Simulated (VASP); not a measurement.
# AlNi3 (Pm-3m) in VASP: notebook

The runs below take AlNi3 through single point, with PBE.

Program: VASP 6.6.1. These are calculated values, not measurements. Logs are shortened: lines on timing, memory, paths and dates and some standing lists are left out, and cuts for length are marked.

### 1 The cell of the first run

Symmetry: Pm-3m, No. 221, cubic system. Conventional cell: a = 3.565 Å, b = 3.565 Å, c = 3.565 Å, α = 90.00°, β = 90.00°, γ = 90.00°. Within 3.3 Å of Ni (site symmetry 4/mmm) lie 8 Ni at 2.52 Å and 4 Al at 2.52 Å. Within 3.3 Å of Al (site symmetry m-3m) lie 12 Ni at 2.52 Å.

### 2 Single point, PBE

INCAR reads:

```
SYSTEM = AlNi3
  ALGO = Normal
  EDIFF = 1E-6
  ENCUT = 600
  GGA = PE
  GGA_COMPAT = .False.
  ISIF = 2
  ISMEAR = 0
  LASPH = .True.
  LCHARG = .False.
  LREAL = .False.
  LWAVE = .False.
  NBANDS = 24
  NELM = 120
  PREC = Accurate
  SIGMA = 0.1
```

KPOINTS reads:

```
k-points
0
Gamma
  12 12 12
  0 0 0
```

POSCAR reads:

```
AlNi3
1.0
    3.5646657995      0.0000000000      0.0000000000
    0.0000000000      3.5646657995      0.0000000000
    0.0000000000      0.0000000000      3.5646657995
Ni Al
3 1
Direct
    0.0000000000      0.5000000000      0.5000000000
    0.5000000000      0.0000000000      0.5000000000
    0.5000000000      0.5000000000      0.0000000000
    0.0000000000      0.0000000000      0.0000000000
```

Potentials or basis: VASP PAW PBE potentials, release 64 (Ni, Al).

Launch:

```
$ cat potpaw_PBE.64/Ni/POTCAR potpaw_PBE.64/Al/POTCAR > POTCAR
$ mpirun -np 1 vasp_std > vasp.out
```

OUTCAR:

```text
SYSTEM = AlNi3
   EDIFF = 1E-6
   ENCUT = 600
   GGA = PE
   ISIF = 2
   ISMEAR = 0
   LASPH = .True.
   LREAL = .False.
   NELM = 120
   PREC = Accurate

 ion  position               nearest neighbor table
   1  0.000  0.500  0.500-   2 2.52   3 2.52   4 2.52   3 2.52   4 2.52   2 2.52   4 2.52   4 2.52
                             2 2.52   3 2.52   3 2.52   2 2.52
   2  0.500  0.000  0.500-   1 2.52   3 2.52   4 2.52   3 2.52   4 2.52   1 2.52   3 2.52   3 2.52
                             1 2.52   4 2.52   4 2.52   1 2.52
   3  0.500  0.500  0.000-   1 2.52   2 2.52   4 2.52   1 2.52   2 2.52   2 2.52   4 2.52   2 2.52
                             1 2.52   4 2.52   1 2.52   4 2.52
   4  0.000  0.000  0.000-   1 2.52   2 2.52   3 2.52   1 2.52   2 2.52   1 2.52   3 2.52   1 2.52
                             2 2.52   3 2.52   2 2.52   3 2.52

  LATTYP: Found a simple cubic cell.
 ALAT       =     3.5646657995

  Lattice vectors:

 A1 = (   3.5646657995,   0.0000000000,   0.0000000000)
 A2 = (   0.0000000000,   3.5646657995,   0.0000000000)
 A3 = (   0.0000000000,   0.0000000000,   3.5646657995)

Analysis of symmetry for initial positions (statically):
=====================================================================
 Subroutine PRICEL returns:
 Original cell was already a primitive cell.

 Routine SETGRP: Setting up the symmetry group for a
 simple cubic supercell.

 Subroutine GETGRP returns: Found 48 space group operations
 (whereof 48 operations were pure point group operations)
 out of a pool of 48 trial point group operations.

The static configuration has the point symmetry O_h .

Analysis of symmetry for dynamics (positions and initial velocities):
=====================================================================
 Subroutine PRICEL returns:
 Original cell was already a primitive cell.

 Routine SETGRP: Setting up the symmetry group for a
 simple cubic supercell.

 Subroutine GETGRP returns: Found 48 space group operations
 (whereof 48 operations were pure point group operations)
 out of a pool of 48 trial point group operations.

The dynamic configuration has the point symmetry O_h .

 Subroutine INISYM returns: Found 48 space group operations
 (whereof 48 operations are pure point group operations),
 and found     1 'primitive' translations

----------------------------------------------------------------------------------------

                                     Primitive cell

  volume of cell :      45.2956

  direct lattice vectors                    reciprocal lattice vectors
     3.564665800  0.000000000  0.000000000     0.280531207  0.000000000  0.000000000
     0.000000000  3.564665800  0.000000000     0.000000000  0.280531207  0.000000000
     0.000000000  0.000000000  3.564665800     0.000000000  0.000000000  0.280531207

  length of vectors
     3.564665800  3.564665800  3.564665800     0.280531207  0.280531207  0.280531207

  position of ions in fractional coordinates (direct lattice)
     0.000000000  0.500000000  0.500000000
     0.500000000  0.000000000  0.500000000
     0.500000000  0.500000000  0.000000000
     0.000000000  0.000000000  0.000000000

  ion indices of the primitive-cell ions
   primitive index   ion index
                 1           1
                 2           2
                 3           3
                 4           4

----------------------------------------------------------------------------------------

 KPOINTS: k-points

Automatic generation of k-mesh.
 Grid dimensions read from file:
 generate k-points for:   12   12   12

 Generating k-lattice:

  Cartesian coordinates                     Fractional coordinates (reciprocal lattice)
     0.023377601  0.000000000  0.000000000     0.083333333  0.000000000  0.000000000
     0.000000000  0.023377601  0.000000000     0.000000000  0.083333333  0.000000000
     0.000000000  0.000000000  0.023377601     0.000000000  0.000000000  0.083333333

  Length of vectors
     0.023377601  0.023377601  0.023377601

  Shift w.r.t. Gamma in fractional coordinates (k-lattice)
     0.000000000  0.000000000  0.000000000

 Subroutine IBZKPT returns following result:
 ===========================================

 Found     84 irreducible k-points:

 Following reciprocal coordinates:
            Coordinates               Weight
  0.000000  0.000000  0.000000      1.000000
  0.083333  0.000000  0.000000      6.000000
  0.166667  0.000000  0.000000      6.000000
  0.250000  0.000000  0.000000      6.000000
  0.333333  0.000000  0.000000      6.000000
  0.416667  0.000000  0.000000      6.000000
[... 16 lines left out ...]
  0.333333  0.333333  0.000000     12.000000
  0.416667  0.333333  0.000000     24.000000
 [... further k-points ...]
   k-points           NKPTS =     84   k-points in BZ     NKDIM =     84   number of bands    NBANDS=     24
   number of dos      NEDOS =    301   number of ions     NIONS =      4
   total plane-waves  NPLWV =  21952
   dimension x,y,z NGX =    28 NGY =   28 NGZ =   28
   dimension x,y,z NGXF=    56 NGYF=   56 NGZF=   56
   ions per type =               3   1
   NGX,Y,Z   is equivalent  to a cutoff of  13.06, 13.06, 13.06 a.u.
   NGXF,Y,Z  is equivalent  to a cutoff of  26.12, 26.12, 26.12 a.u.
 SYSTEM =  AlNi3
   PREC   = accura    normal or accurate (medium, high low for compatibility)
   ISTART =      0    job   : 0-new  1-cont  2-samecut
   ICHARG =      2    charge: 1-file 2-atom 10-const
   ISPIN  =      1    spin polarized calculation?
   LNONCOLLINEAR =      F non collinear calculations
   LSORBIT =      F    spin-orbit coupling
   LASPH  =      T    aspherical Exc in radial PAW
   ENCUT  =  600.0 eV  44.10 Ry    6.64 a.u.   7.12  7.12  7.12*2*pi/ulx,y,z
   NELM   =    120;   NELMIN=  2; NELMDL= -5     # of ELM steps
   EDIFF  = 0.1E-05   stopping-criterion for ELM
   LREAL  =      F    real-space projection
   EDIFFG = 0.1E-04   stopping-criterion for IOM
   NSW    =      0    number of steps for IOM
   IBRION =     -1    ionic relax: 0-MD 1-quasi-New 2-CG
   NFREE  =      0    steps in history (QN), initial steepest desc. (CG)
   ISIF   =      2    stress and relaxation
   ISYM   =      2    0-nonsym 1-usesym 2-fastsym
   POTIM  = 0.5000    time-step for ionic-motion
   TEBEG  =    0.0;   TEEND  =   0.0 temperature during run
   PSTRESS=    0.0 pullay stress
   NELECT =      33.0000    total number of electrons
   NUPDOWN=      -1.0000    fix difference up-down
   EMIN   =  10.00;   EMAX   =-10.00  energy-range for DOS
   EFERMI =   0.00;   METHOD = LEGACY
   ISMEAR =     0;   SIGMA  =   0.10  broadening in eV -4-tet -1-fermi 0-gaus
   EFERMI_NEDOS =   21; number of points for ismear=-14 and -15
   IALGO  =     38    algorithm
   IMIX   =      4    mixing-type and parameters
     AMIX     =   0.40;   BMIX     =  1.00
     AMIX_MAG =   1.60;   BMIX_MAG =  1.00
  volume/ion in A,a.u.               =      11.32        76.42
  Fermi-wavevector in a.u.,A,eV,Ry     =   1.473083  2.783724 29.524297  2.169975
  Thomas-Fermi vector in A             =   2.588020
   LORBIT       =      0    0 simple, 1 ext, 2 COOP (PROOUT), +10 PAW based schemes
   GGA     = PE    functional components
   LHFCALC =     F    Hartree Fock is set to
   AEXX    =    0.0000 exact exchange contribution
   IVDW    =     0    specifies the selected vdW correction
   LEPSILON=     F    determine dielectric tensor
   LRPA    =     F    only Hartree local field effects (RPA)
 non-spin polarized calculation
 Gauss-broadening in eV      SIGMA  =   0.10
  energy-cutoff  :      600.00
  volume of cell :       45.30
 maximum number of plane-waves:      1532
   NGX = 15   NGY = 15   NGZ = 15

 number of electron      33.0000017 magnetization

 Free energy of the ion-electron system (eV)
  ---------------------------------------------------
  ext. energy  EPLUGINS =         0.00000000
  ---------------------------------------------------
  free energy    TOTEN  =       -21.89136428 eV

  energy without entropy =      -21.86344008  energy(sigma->0) =      -21.87740218

 E-fermi :   9.4104     XC(G=0): -12.6637

 val. band max:        9.4023843441   @ k =   0.3333   0.2500   0.2500
 cond. band min:       9.4135299201   @ k =   0.3333   0.3333   0.3333
 fundamental gap:      0.0111455760
 Fermi energy:         9.4103836294

 k-point     1 :       0.0000    0.0000    0.0000
  band No.  band energies     occupation
      1      -0.4907      2.00000
      2       5.2229      2.00000
      3       5.9222      2.00000
      4       5.9222      2.00000
      5       6.3346      2.00000
      6       6.3346      2.00000
[... 16 lines left out ...]
     23      21.6293      0.00000
     24      21.6293      0.00000

 k-point     2 :       0.0833    0.0000    0.0000
  band No.  band energies     occupation
      1      -0.4062      2.00000
      2       5.2486      2.00000
      3       5.8673      2.00000
      4       5.9759      2.00000
      5       6.3467      2.00000
      6       6.3467      2.00000
[... 16 lines left out ...]
     23      21.2326      0.00000
     24      21.2356      0.00000

 k-point     3 :       0.1667    0.0000    0.0000
  band No.  band energies     occupation
      1      -0.1543      2.00000
      2       5.2661      2.00000
      3       5.7201      2.00000
      4       6.1312      2.00000
      5       6.3809      2.00000
      6       6.3809      2.00000
[... 16 lines left out ...]
     23      20.0513      0.00000
     24      20.0513      0.00000
[... 514 lines left out ...]
 k-point    23 :       0.3333    0.3333    0.0000
  band No.  band energies     occupation
      1       2.0237      2.00000
      2       4.9925      2.00000
      3       5.1075      2.00000
      4       6.3706      2.00000
      5       6.4315      2.00000
      6       6.7853      2.00000
[... 16 lines left out ...]
     23      19.0092      0.00000
     24      20.1276      0.00000

 k-point    24 :       0.4167    0.3333    0.0000
  band No.  band energies     occupation
      1       2.6204      2.00000
      2       4.3641      2.00000
      3       5.3230      2.00000
      4       6.3989      2.00000
      5       6.4525      2.00000
      6       6.9285      2.00000
[... 16 lines left out ...]
     23      19.3108      0.00000
     24      19.8847      0.00000

 [... further k-points ...]

------------------------ aborting loop because EDIFF is reached ----------------------------------------

  FORCE on cell =-STRESS in cart. coord.  units (eV):
  Direction    XX          YY          ZZ          XY          YZ          ZX
  --------------------------------------------------------------------------------------
  -------------------------------------------------------------------------------------
  Total        0.0141515      0.0141515      0.0141515      0.0000000     -0.0000000      0.0000000
  in kB        0.5005607      0.5005607      0.5005607      0.0000000     -0.0000000      0.0000000
  external PRESSURE =       0.5005607 kB  Pullay stress =       0.0000000 kB

 VOLUME and BASIS-vectors are now :
 -----------------------------------------------------------------------------
  energy-cutoff  :      600.00
  volume of cell :       45.30
      direct lattice vectors                 reciprocal lattice vectors
     3.564665800  0.000000000  0.000000000     0.280531207  0.000000000  0.000000000
     0.000000000  3.564665800  0.000000000     0.000000000  0.280531207  0.000000000
     0.000000000  0.000000000  3.564665800     0.000000000  0.000000000  0.280531207

 POSITION                                       TOTAL-FORCE (eV/Angst)
 -----------------------------------------------------------------------------------
      0.00000      1.78233      1.78233         0.000000      0.000000      0.000000
      1.78233      0.00000      1.78233         0.000000      0.000000      0.000000
      1.78233      1.78233      0.00000         0.000000      0.000000      0.000000
      0.00000      0.00000      0.00000         0.000000      0.000000      0.000000
 -----------------------------------------------------------------------------------
    total drift:                                0.000000      0.000000      0.000000

  FREE ENERGIE OF THE ION-ELECTRON SYSTEM (eV)
  ---------------------------------------------------
  free  energy   TOTEN  =       -21.8913642767 eV

  energy  without entropy=      -21.8634400765  energy(sigma->0) =      -21.87740218
```

It took 94 s on 1 thread of Intel Xeon (Emerald Rapids), shared host; peak memory 0.22 GiB.

What came out:

* Free energy: -21.8914 eV
* Pressure: 0.1 GPa
* Band gap on the k mesh: zero (an odd number of electrons rules out a gap without spin polarisation)

Levels at points of the mesh, in eV from the Fermi level:
```
           k point  band 14  band 15  band 16  band 17  band 18  band 19  band 20  band 21
(0.00, 0.00, 0.00)     0.18     0.18     0.18     0.89     0.89     0.89     6.62     6.62
(0.50, 0.00, 0.00)    -1.01    -0.87    -0.36     0.18     5.53     5.53     5.64     5.64
(0.50, 0.50, 0.00)    -1.08    -0.81    -0.73    -0.46     1.01     1.01     8.15     8.21
(0.50, 0.50, 0.50)    -0.91    -0.91    -0.12    -0.02    -0.02    -0.02     3.43     4.14
```

### 3 Single point, PBE

INCAR reads:

```
  PREC = Accurate
  ENCUT = 600
  EDIFF = 1E-6
  ISMEAR = 0
  SIGMA = 0.1
  LREAL = False
  LASPH = True
  NELM = 120
  ALGO = Normal
  ISIF = 2
  LWAVE = False
  LCHARG = False
  GGA = PE
  NBANDS = 24
  GGA_COMPAT = False
```

KPOINTS reads:

```
regular mesh
0
Gamma
  12 12 12
```

POSCAR is that of step 2.

Potentials or basis: VASP PAW PBE potentials, release 64 (Ni, Al).

Launch:

```
$ cat potpaw_PBE.64/Ni/POTCAR potpaw_PBE.64/Al/POTCAR > POTCAR
$ mpirun -np 1 vasp_std > vasp.out
```

Wall time 1.9 min (1 thread of Intel Xeon (Emerald Rapids), shared host); peak memory 0.22 GiB.

Results (log left out):

| Quantity | Value |
| --- | --- |
| Free energy | -21.8914 eV |
| Pressure | 0.1 GPa |
| Band gap on the k mesh | zero (an odd number of electrons rules out a gap without spin polarisation) |

Levels at points of the mesh, in eV from the Fermi level:
| k point | band 15 | band 16 | band 17 | band 18 | band 19 | band 20 |
| --- | --- | --- | --- | --- | --- | --- |
| (0.00, 0.00, 0.00) | 0.18 | 0.18 | 0.89 | 0.89 | 0.89 | 6.62 |
| (0.50, 0.00, 0.00) | -0.87 | -0.36 | 0.18 | 5.53 | 5.53 | 5.64 |
| (0.50, 0.50, 0.00) | -0.81 | -0.73 | -0.46 | 1.01 | 1.01 | 8.15 |
| (0.50, 0.50, 0.50) | -0.91 | -0.12 | -0.02 | -0.02 | -0.02 | 3.43 |
